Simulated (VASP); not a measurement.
# InAs (F-43m) in VASP: single point with RPBE

Aim: the single point of InAs with RPBE.

Everything below comes from runs of VASP 6.6.1. Logs are shortened: lines on timing, memory, paths and dates and some standing lists are left out, and cuts for length are marked.

**1. The cell of the first run**

It takes space group F-43m (No. 216, cubic). Conventional cell: a = 6.257 Å, b = 6.257 Å, c = 6.257 Å, α = 90.00°, β = 90.00°, γ = 90.00°. In (site symmetry -43m) has 4 As at 2.71 Å within 3.6 Å. As (site symmetry -43m) has 4 In at 2.71 Å within 3.6 Å.

**2. Single point, RPBE**

File INCAR:

```
  PREC = Accurate
  ENCUT = 500
  EDIFF = 1E-6
  ISMEAR = -1
  SIGMA = 0.15
  LREAL = False
  LASPH = True
  NELM = 120
  ALGO = Normal
  ISIF = 2
  LWAVE = False
  LCHARG = False
  GGA = RP
  NBANDS = 16
  GGA_COMPAT = False
```

File KPOINTS:

```
regular mesh
0
Gamma
  10 10 10
```

File POSCAR:

```
InAs
1.0
    0.0000000000      3.1283504897      3.1283504897
    3.1283504897      0.0000000000      3.1283504897
    3.1283504897      3.1283504897      0.0000000000
In As
1 1
Direct
    0.2500000000      0.2500000000      0.2500000000
    0.0000000000      0.0000000000      0.0000000000
```

Potentials or basis: VASP PAW PBE potentials, release 64 (In_d, As).

Command:

```console
cat potpaw_PBE.64/In_d/POTCAR potpaw_PBE.64/As/POTCAR > POTCAR
mpirun -np 1 vasp_std > vasp.out
```

OUTCAR:

```text
PREC = Accurate
   ENCUT = 500
   EDIFF = 1E-6
   ISMEAR = -1
   LREAL = False
   LASPH = True
   NELM = 120
   ISIF = 2
   GGA = RP

 ion  position               nearest neighbor table
   1  0.250  0.250  0.250-   2 2.71   2 2.71   2 2.71   2 2.71
   2  0.000  0.000  0.000-   1 2.71   1 2.71   1 2.71   1 2.71

  LATTYP: Found a face centered cubic cell.
 ALAT       =     6.2567009794

  Lattice vectors:

 A1 = (   0.0000000000,   3.1283504897,   3.1283504897)
 A2 = (   3.1283504897,   0.0000000000,   3.1283504897)
 A3 = (   3.1283504897,   3.1283504897,   0.0000000000)

Analysis of symmetry for initial positions (statically):
=====================================================================
 Subroutine PRICEL returns:
 Original cell was already a primitive cell.

 Routine SETGRP: Setting up the symmetry group for a
 face centered cubic supercell.

 Subroutine GETGRP returns: Found 24 space group operations
 (whereof 24 operations were pure point group operations)
 out of a pool of 48 trial point group operations.

The static configuration has the point symmetry T_d .

Analysis of symmetry for dynamics (positions and initial velocities):
=====================================================================
 Subroutine PRICEL returns:
 Original cell was already a primitive cell.

 Routine SETGRP: Setting up the symmetry group for a
 face centered cubic supercell.

 Subroutine GETGRP returns: Found 24 space group operations
 (whereof 24 operations were pure point group operations)
 out of a pool of 48 trial point group operations.

The dynamic configuration has the point symmetry T_d .

 Subroutine INISYM returns: Found 24 space group operations
 (whereof 24 operations are pure point group operations),
 and found     1 'primitive' translations

----------------------------------------------------------------------------------------

                                     Primitive cell

  volume of cell :      61.2317

  direct lattice vectors                    reciprocal lattice vectors
     0.000000000  3.128350490  3.128350490    -0.159828639  0.159828639  0.159828639
     3.128350490  0.000000000  3.128350490     0.159828639 -0.159828639  0.159828639
     3.128350490  3.128350490  0.000000000     0.159828639  0.159828639 -0.159828639

  length of vectors
     4.424155690  4.424155690  4.424155690     0.276831323  0.276831323  0.276831323

  position of ions in fractional coordinates (direct lattice)
     0.250000000  0.250000000  0.250000000
     0.000000000  0.000000000  0.000000000

  ion indices of the primitive-cell ions
   primitive index   ion index
                 1           1
                 2           2

----------------------------------------------------------------------------------------

 KPOINTS: regular mesh

Automatic generation of k-mesh.
 Grid dimensions read from file:
 generate k-points for:   10   10   10

 Generating k-lattice:

  Cartesian coordinates                     Fractional coordinates (reciprocal lattice)
    -0.015982864  0.015982864  0.015982864     0.100000000  0.000000000  0.000000000
     0.015982864 -0.015982864  0.015982864     0.000000000  0.100000000  0.000000000
     0.015982864  0.015982864 -0.015982864     0.000000000  0.000000000  0.100000000

  Length of vectors
     0.027683132  0.027683132  0.027683132

  Shift w.r.t. Gamma in fractional coordinates (k-lattice)
     0.000000000  0.000000000  0.000000000

 Subroutine IBZKPT returns following result:
 ===========================================

 Found     47 irreducible k-points:

 Following reciprocal coordinates:
            Coordinates               Weight
  0.000000  0.000000  0.000000      1.000000
  0.100000  0.000000  0.000000      8.000000
  0.200000  0.000000  0.000000      8.000000
  0.300000  0.000000  0.000000      8.000000
  0.400000  0.000000  0.000000      8.000000
  0.500000  0.000000  0.000000      4.000000
[... 16 lines left out ...]
  0.300000  0.300000  0.000000      6.000000
  0.400000  0.300000  0.000000     24.000000
 [... further k-points ...]
   k-points           NKPTS =     47   k-points in BZ     NKDIM =     47   number of bands    NBANDS=     16
   number of dos      NEDOS =    301   number of ions     NIONS =      2
   total plane-waves  NPLWV =  32768
   dimension x,y,z NGX =    32 NGY =   32 NGZ =   32
   dimension x,y,z NGXF=    64 NGYF=   64 NGZF=   64
   ions per type =               1   1
   NGX,Y,Z   is equivalent  to a cutoff of  12.02, 12.02, 12.02 a.u.
   NGXF,Y,Z  is equivalent  to a cutoff of  24.05, 24.05, 24.05 a.u.
 SYSTEM =  unknown system
   PREC   = accura    normal or accurate (medium, high low for compatibility)
   ISTART =      0    job   : 0-new  1-cont  2-samecut
   ICHARG =      2    charge: 1-file 2-atom 10-const
   ISPIN  =      1    spin polarized calculation?
   LNONCOLLINEAR =      F non collinear calculations
   LSORBIT =      F    spin-orbit coupling
   LASPH  =      T    aspherical Exc in radial PAW
   ENCUT  =  500.0 eV  36.75 Ry    6.06 a.u.   8.07  8.07  8.07*2*pi/ulx,y,z
   NELM   =    120;   NELMIN=  2; NELMDL= -5     # of ELM steps
   EDIFF  = 0.1E-05   stopping-criterion for ELM
   LREAL  =      F    real-space projection
[... 7 lines left out ...]
   TEBEG  =    0.0;   TEEND  =   0.0 temperature during run
   PSTRESS=    0.0 pullay stress
   NELECT =      18.0000    total number of electrons
   NUPDOWN=      -1.0000    fix difference up-down
   EMIN   =  10.00;   EMAX   =-10.00  energy-range for DOS
   EFERMI =   0.00;   METHOD = LEGACY
   ISMEAR =    -1;   SIGMA  =   0.15  broadening in eV -4-tet -1-fermi 0-gaus
   EFERMI_NEDOS =   21; number of points for ismear=-14 and -15
   IALGO  =     38    algorithm
   IMIX   =      4    mixing-type and parameters
     AMIX     =   0.40;   BMIX     =  1.00
     AMIX_MAG =   1.60;   BMIX_MAG =  1.00
  volume/ion in A,a.u.               =      30.62       206.61
  Fermi-wavevector in a.u.,A,eV,Ry     =   1.088530  2.057023 16.121500  1.184897
  Thomas-Fermi vector in A             =   2.224713
   LORBIT       =      0    0 simple, 1 ext, 2 COOP (PROOUT), +10 PAW based schemes
   GGA     = RP    functional components
   LHFCALC =     F    Hartree Fock is set to
   AEXX    =    0.0000 exact exchange contribution
   IVDW    =     0    specifies the selected vdW correction
   LEPSILON=     F    determine dielectric tensor
   LRPA    =     F    only Hartree local field effects (RPA)
 non-spin polarized calculation
  energy-cutoff  :      500.00
  volume of cell :       61.23
 maximum number of plane-waves:      1588
   NGX = 17   NGY = 17   NGZ = 17

 number of electron      18.0000009 magnetization

 Free energy of the ion-electron system (eV)
  ---------------------------------------------------
  ext. energy  EPLUGINS =         0.00000000
  ---------------------------------------------------
  free energy    TOTEN  =        -7.05657488 eV

  energy without entropy =       -7.05151115  energy(sigma->0) =       -7.05404302

 E-fermi :   3.9982     XC(G=0):  -8.4639

 val. band max:        3.6452439085   @ k =   0.0000   0.0000   0.0000
 cond. band min:       4.3591527171   @ k =   0.1000   0.0000   0.0000
 fundamental gap:      0.7139088086
 Fermi energy:         3.9981720611

 k-point     1 :       0.0000    0.0000    0.0000
  band No.  band energies     occupation
      1     -10.5997      2.00000
      2     -10.5997      2.00000
      3     -10.5997      2.00000
      4     -10.5128      2.00000
      5     -10.5128      2.00000
      6      -7.5625      2.00000
[... 8 lines left out ...]
     15      13.0550      0.00000
     16      13.0550      0.00000

 k-point     2 :       0.1000    0.0000    0.0000
  band No.  band energies     occupation
      1     -10.6076      2.00000
      2     -10.5970      2.00000
      3     -10.5970      2.00000
      4     -10.5129      2.00000
      5     -10.5129      2.00000
      6      -7.4770      2.00000
[... 8 lines left out ...]
     15      12.4909      0.00000
     16      12.4909      0.00000

 k-point     3 :       0.2000    0.0000    0.0000
  band No.  band energies     occupation
      1     -10.6277      2.00000
      2     -10.5906      2.00000
      3     -10.5906      2.00000
      4     -10.5124      2.00000
      5     -10.5124      2.00000
      6      -7.2351      2.00000
[... 8 lines left out ...]
     15      12.0801      0.00000
     16      12.1731      0.00000

 k-point     4 :       0.3000    0.0000    0.0000
  band No.  band energies     occupation
      1     -10.6517      2.00000
      2     -10.5838      2.00000
      3     -10.5838      2.00000
      4     -10.5108      2.00000
      5     -10.5108      2.00000
      6      -6.8875      2.00000
[... 8 lines left out ...]
     15      12.3205      0.00000
     16      12.3205      0.00000

 k-point     5 :       0.4000    0.0000    0.0000
  band No.  band energies     occupation
      1     -10.6704      2.00000
      2     -10.5794      2.00000
      3     -10.5794      2.00000
      4     -10.5083      2.00000
      5     -10.5083      2.00000
      6      -6.5455      2.00000
[... 8 lines left out ...]
     15      13.1984      0.00000
     16      13.1984      0.00000

 k-point     6 :       0.5000    0.0000    0.0000
  band No.  band energies     occupation
      1     -10.6775      2.00000
      2     -10.5780      2.00000
      3     -10.5780      2.00000
      4     -10.5070      2.00000
      5     -10.5070      2.00000
      6      -6.3927      2.00000
[... 8 lines left out ...]
     15      14.0645      0.00000
     16      14.0645      0.00000
[... 267 lines left out ...]
 k-point    21 :      -0.3000    0.2000    0.0000
  band No.  band energies     occupation
      1     -10.6767      2.00000
      2     -10.5740      2.00000
      3     -10.5721      2.00000
      4     -10.5129      2.00000
      5     -10.5102      2.00000
      6      -6.4409      2.00000
[... 8 lines left out ...]
     15      12.9956      0.00000
     16      14.3868      0.00000

 k-point    22 :      -0.2000    0.2000    0.0000
  band No.  band energies     occupation
      1     -10.6601      2.00000
      2     -10.5800      2.00000
      3     -10.5777      2.00000
      4     -10.5152      2.00000
      5     -10.5091      2.00000
      6      -6.7678      2.00000
[... 8 lines left out ...]
     15      13.1800      0.00000
     16      13.8976      0.00000

 k-point    23 :       0.3000    0.3000    0.0000
  band No.  band energies     occupation
      1     -10.6833      2.00000
      2     -10.5639      2.00000
      3     -10.5639      2.00000
      4     -10.5276      2.00000
      5     -10.5024      2.00000
      6      -6.6562      2.00000
[... 8 lines left out ...]
     15      13.9736      0.00000
     16      15.0616      0.00000

 k-point    24 :       0.4000    0.3000    0.0000
  band No.  band energies     occupation
      1     -10.6972      2.00000
      2     -10.5587      2.00000
      3     -10.5572      2.00000
      4     -10.5293      2.00000
      5     -10.5008      2.00000
      6      -6.3799      2.00000
[... 8 lines left out ...]
     15      14.4028      0.00000
     16      15.2067      0.00000

 [... further k-points ...]

------------------------ aborting loop because EDIFF is reached ----------------------------------------

  FORCE on cell =-STRESS in cart. coord.  units (eV):
  Direction    XX          YY          ZZ          XY          YZ          ZX
  --------------------------------------------------------------------------------------
  -------------------------------------------------------------------------------------
  Total        0.0077318      0.0077318      0.0077318      0.0000000     -0.0000000      0.0000000
  in kB        0.2023101      0.2023101      0.2023101      0.0000000     -0.0000000      0.0000000
  external PRESSURE =       0.2023101 kB  Pullay stress =       0.0000000 kB

 VOLUME and BASIS-vectors are now :
 -----------------------------------------------------------------------------
  energy-cutoff  :      500.00
  volume of cell :       61.23
      direct lattice vectors                 reciprocal lattice vectors
     0.000000000  3.128350490  3.128350490    -0.159828639  0.159828639  0.159828639
     3.128350490  0.000000000  3.128350490     0.159828639 -0.159828639  0.159828639
     3.128350490  3.128350490  0.000000000     0.159828639  0.159828639 -0.159828639

 POSITION                                       TOTAL-FORCE (eV/Angst)
 -----------------------------------------------------------------------------------
      1.56418      1.56418      1.56418        -0.000000     -0.000000     -0.000000
      0.00000      0.00000      0.00000         0.000000      0.000000      0.000000
 -----------------------------------------------------------------------------------
    total drift:                                0.000000      0.000000      0.000000

  FREE ENERGIE OF THE ION-ELECTRON SYSTEM (eV)
  ---------------------------------------------------
  free  energy   TOTEN  =        -7.0565748778 eV

  energy  without entropy=       -7.0515111533  energy(sigma->0) =       -7.05404302
```

It took 22 s on 1 thread of Intel Xeon 8481C, shared host; peak memory 0.2 GiB.

Results:

```
Free energy            : -7.0566 eV
Pressure               : 0.0 GPa
Band gap on the k mesh : zero (filled and empty bands touch)
```

Levels at points of the mesh, in eV from the Fermi level:
| k point | band 6 | band 7 | band 8 | band 9 | band 10 | band 11 | band 12 | band 13 |
| --- | --- | --- | --- | --- | --- | --- | --- | --- |
| (0.00, 0.00, 0.00) | -11.56 | -0.94 | -0.35 | -0.35 | -0.35 | 3.55 | 3.55 | 3.55 |
| (0.50, 0.00, 0.00) | -10.39 | -5.59 | -1.20 | -1.19 | 0.49 | 4.31 | 4.31 | 6.50 |
| (0.50, 0.50, 0.00) | -9.96 | -5.73 | -2.34 | -2.34 | 1.48 | 1.76 | 8.29 | 8.29 |

Caveat: semilocal functionals underestimate gaps, and a narrow one can read as zero; the PAW data sets were made with another functional, which shifts forces and pressure a little; spin-orbit coupling is left out, which moves the levels of the heavy elements.

The gap in the log of VASP goes by the Fermi energy; the results here count the filled bands.